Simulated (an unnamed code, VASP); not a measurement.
## Two plane-wave programs on CS2

```
C S
1.0
     3.81486    0.00000    0.00000
     0.00000    3.81486    0.00000
     0.00000    0.00000    3.20024
C S
1 2
Direct
  0.00000 0.00000 0.00000
  0.00000 0.50000 0.00000
  0.50000 0.00000 0.00000
```

Alike in both runs: task relaxation of cell and atoms; functional PBE; dispersion D3(BJ); k mesh 12 × 12 × 14; occupations gaussian, width 0.1 eV; no spin polarisation.

|  | VASP | unnamed code |
| --- | --- | --- |
| version | VASP 6.6.1 | unnamed code |
| potentials or method | VASP PAW PBE potentials, release 64 (C, S), cutoff 600 eV | scalar-relativistic, plane waves, PAW |
| valence electrons in the cell | 16 | 16 |

```tsv
	VASP	unnamed code	unnamed code less VASP
gap on the k mesh at the Fermi level, each at its own relaxed structure (eV)	none	none	-
relaxed volume (Å³/atom)	12.94	12.98	+0.042
relaxed cell length with the largest relative difference (Å)	2.222	2.225	+0.0027
```

A gap of «none» marks a metal or a gap that the smearing closes.

Noted on VASP's run: the volume moved by over 15 %.

How long it took:

|  | VASP | unnamed code |
| --- | --- | --- |
| wall time | not given | 150 s |
| run on | 1 core | 1 thread |
| processor | Intel Xeon 8259CL | Arm Neoverse V1 |
| launch command | `mpirun -np 1 vasp_std > vasp.out` | `dft run input.yaml --threads 1 --pin off --max-ram 2560MiB --backend cpu --events-out ev --progress --plain --runs-dir out` |

Each time is that of a single run on a shared host, so it is rough. The unnamed code's time covers its whole relaxation, of 18 steps. The unnamed code was a development build. These times show the scale of the cost.
